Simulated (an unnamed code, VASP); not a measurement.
## Two plane-wave programs on AlN

```xyz
4
Lattice="3.2759 0.0000 0.0000 -1.6379 2.8370 0.0000 0.0000 0.0000 4.1007" Properties=species:S:1:pos:R:3 pbc="T T T"
Al    0.0000    1.8913    3.1652
Al    1.6379    0.9457    1.1149
N     0.0000    1.8913    0.8524
N     1.6379    0.9457    2.9027
```

Change from the starting cell: mode 4 frozen in at -0.173 Å, equal normal strain along x, y and z +0.0000.

Alike in both runs: task single point; functional LDA; k mesh 9 × 9 × 6; occupations gaussian, width 0.05 eV; no spin polarisation.

```csv
,VASP,unnamed code
version,VASP 6.6.1,unnamed code
potentials or method,"VASP PAW LDA potentials, release 64 (Al, N), cutoff 520 eV","scalar-relativistic, plane waves, PAW"
valence electrons in the cell,16,16
```

The unnamed code gave:

* gap on the k mesh at the Fermi level (eV): 3.90
* least direct gap on the mesh (eV): 3.90
* pressure (GPa): 8.0
* traceless stress, the component that is largest in VASP (GPa): 24.92
* rms of the force components (eV/Å): 1.047

Task: What did VASP give for the same quantities?

Result: gap on the k mesh at the Fermi level (eV): 3.91; least direct gap on the mesh (eV): 3.91; pressure (GPa): 8.7; traceless stress, the component that is largest in VASP (GPa): 25.28; rms of the force components (eV/Å): 1.080.

LDA's correlation is that of Perdew and Zunger in VASP and of Perdew and Wang (1992) in the unnamed code. Atom by atom the forces differ by 0.033 eV/Å (rms over components).

Cost of the runs:

- unnamed code: 1.4 s of wall time on 1 thread of an AMD EPYC 9R45 (Zen 5), started by `dft run input.yaml --threads 1 --pin off --max-ram 2048MiB --backend cpu --events-out ev --progress --plain --runs-dir out`.

Each time is that of a single run on a host shared with other jobs, which can slow it. A run may also have computed things that aren't shown. The unnamed code was a development build.
